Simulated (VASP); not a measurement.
A run of VASP 6.6.1:

The input INCAR:

```
SYSTEM = MoS2
PREC = Accurate
ENCUT = 520
EDIFF = 1E-6
ISMEAR = 0
SIGMA = 0.01
LREAL = .False.
LASPH = .True.
NELM = 60
ALGO = Normal
ISIF = 2
LWAVE = .False.
LCHARG = .False.
GGA = PS
NBANDS = 20
```

Contents of KPOINTS:

```
regular mesh
0
Gamma
  12 12 1
  0 0 0
```

The input POSCAR:

```
MoS2
1.0
    3.2033325532      0.0000000000      0.0000000000
   -1.6016662766      2.7741673679      0.0000000000
    0.0000000000      0.0000000000     18.1200000000
S Mo
2 1
Direct
    0.3333333333      0.6666666667      0.4151624555
    0.3333333333      0.6666666667      0.5848375445
    0.6666666667      0.3333333333      0.5000000000
```

Potentials or basis: VASP PAW PBE potentials, release 64 (S, Mo_sv).

The run is started by

```console
$ cat potpaw_PBE.64/S/POTCAR potpaw_PBE.64/Mo_sv/POTCAR > POTCAR
$ mpirun -np 1 vasp_std > vasp.out
```

Hardware: 1 thread of Intel Xeon 8259CL, on a shared host.

Q: Estimate the wall time of this run.

A: Run time: 2.9 min on 1 thread of Intel Xeon 8259CL (shared host), peak memory 0.24 GiB. Counts: scf iterations 22, k points 19.
